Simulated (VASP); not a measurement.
Al3GaN4:

```
CELL_PARAMETERS angstrom
3.12506 0.00000 0.00000
-1.56253 2.70638 0.00000
0.00000 0.00000 10.07340
ATOMIC_POSITIONS crystal
Al 0.33333 0.66667 0.00187
Al 0.33333 0.66667 0.49509
Al 0.66667 0.33333 0.24866
Ga 0.66667 0.33333 0.74942
N 0.33333 0.66667 0.19023
N 0.33333 0.66667 0.68332
N 0.66667 0.33333 0.43692
N 0.66667 0.33333 0.94451
```

Base run:

```yaml
Program: VASP 6.6.1
Functional: r2SCAN
Potentials_or_basis: VASP PAW PBE potentials, release 64 (Al, Ga_d, N)
Cutoff: 660 eV
k_mesh: 12 × 12 × 4
Occupations: gaussian, width 0.01 eV
Spin: no spin polarisation
```

Its results: band gap on the k mesh 3.91 eV; pressure 0.0 GPa; largest force 0.082 eV/Å.

Question: The run is repeated on the same cell with these changes: functional from r2SCAN to PBE; cutoff from 660 eV to 600 eV; occupations from gaussian, width 0.01 eV to fermi-dirac, width 0.02 eV. What comes out?

Answer: Band gap on the k mesh 3.38 eV; pressure 4.7 GPa; largest force 0.099 eV/Å.

Caveats: the PAW data sets were made with another functional, which shifts forces and pressure a little (at least some runs); the cell stands under pressure (at least some runs).

A k mesh can miss the band edges.

Wall time of the runs with 8 atoms in the input: PBE single point, 4.1 min; r2SCAN single point, 23 min. They ran on one MPI rank of virtual AMD Turin. Launch command: `mpirun -np 1 vasp_std > vasp.out`. This isn't a like-for-like benchmark. The hosts were shared with other jobs, which can slow a run.
